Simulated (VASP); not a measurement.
C, 10 atoms in the cell. It takes space group R-3m (No. 166, trigonal). Conventional cell: a = 2.570 Å, b = 2.570 Å, c = 32.760 Å, α = 90.00°, β = 90.00°, γ = 120.00°. Within 2.1 Å of C (site symmetry 3m) lie 4 C at 1.58 to 1.63 Å. Within 2.1 Å of C (site symmetry 3m) lie 4 C at 1.58 to 1.63 Å. Within 2.1 Å of C (site symmetry 3m) lie 4 C at 1.58 to 1.63 Å. C (site symmetry 3m) has 4 C at 1.58 to 1.65 Å within 2.1 Å. Within 2.1 Å of C (site symmetry 3m) lie 4 C at 1.58 to 1.65 Å. 

```yaml
Program: VASP 6.6.1
Task: single point
Functional: PBE
Potentials_or_basis: VASP PAW PBE potentials, release 64 (C)
Cutoff: 800 eV
k_mesh: 12 × 12 × 12
Occupations: gaussian, width 0.05 eV
Spin: no spin polarisation
Dipole_correction: no
Second_try: timeout
Further_INCAR_settings: ALGO = Normal; EDIFF = 1e-06; NBANDS = 31
```

Potentials or basis: VASP PAW PBE potentials, release 64 (C).

Run with:

```console
$ cat potpaw_PBE.64/C/POTCAR > POTCAR
$ mpirun -np 8 vasp_std > vasp.out
```

Hardware: 8 MPI ranks on Intel(R) Xeon(R) 6975P-C (Granite Rapids), on a shared host.

**Question.** Estimate the wall time of this run.

**Answer.** Run time: 22 min on 8 MPI ranks on Intel(R) Xeon(R) 6975P-C (Granite Rapids) (shared host), peak memory 2.1 GiB a rank. Counts: scf iterations 12, k points 189.
